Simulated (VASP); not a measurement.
Wanted: the native input for a VASP 6.6.1 run.

- Task: single point
- Functional: PBEsol
- Potentials or basis: VASP PAW PBE potentials, release 64 (Cr_pv)
- Cutoff: 500 eV
- k mesh: 9 × 9 × 9
- Occupations: gaussian, width 0.1 eV
- Spin: collinear spin, ferromagnetic start
- Starting moments: [0.59, 0.59] μB
- Fixed moment: 1.2 μB
- Dipole correction: no
- Further INCAR settings: ALGO = Normal; EDIFF = 1e-06; NBANDS = 23

The structure of Cr lies in POSCAR:

```
Cr
1.0
    2.9689000000      0.0000000000      0.0000000000
    0.0000000000      2.9689000000      0.0000000000
    0.0000000000      0.0000000000      2.9689000000
Cr
2
Direct
    0.0000000000      0.0000000000      0.0000000000
    0.5000000000      0.5000000000      0.5000000000
```

One way to write it, as run:

INCAR

```
ALGO = Normal
EDIFF = 1E-6
ENCUT = 500
GGA = PS
GGA_COMPAT = F
ISIF = 2
ISMEAR = 0
ISPIN = 2
LASPH = T
LCHARG = F
LMAXMIX = 4
LORBIT = 11
LREAL = F
LWAVE = F
MAGMOM = 0.59 0.59
NBANDS = 23
NELM = 200
NUPDOWN = 1.2
PREC = Accurate
SIGMA = 0.1
```

KPOINTS

```
k-points
0
Gamma
  9 9 9
```

Potentials or basis: VASP PAW PBE potentials, release 64 (Cr_pv).

Command:

```sh
$ cat potpaw_PBE.64/Cr_pv/POTCAR > POTCAR
$ mpirun -np 1 vasp_std > vasp.out
```

Results of the run:

```json
{"Pressure": "-29.3 GPa", "Net moment": "1.20 μB per cell", "Site moments": "Cr +0.56 μB", "Valence electrons inside the program's atomic spheres": "Cr 10.81"}
```

Caveat: the cell stands under tension; the PAW data sets were made with another functional, which shifts forces and pressure a little; the total moment is fixed, so each spin has its own Fermi level and the state may be an excited one.

It took 24 s on 1 thread of Intel Xeon 8481C, with other jobs on the host, peak memory 0.16 GiB.
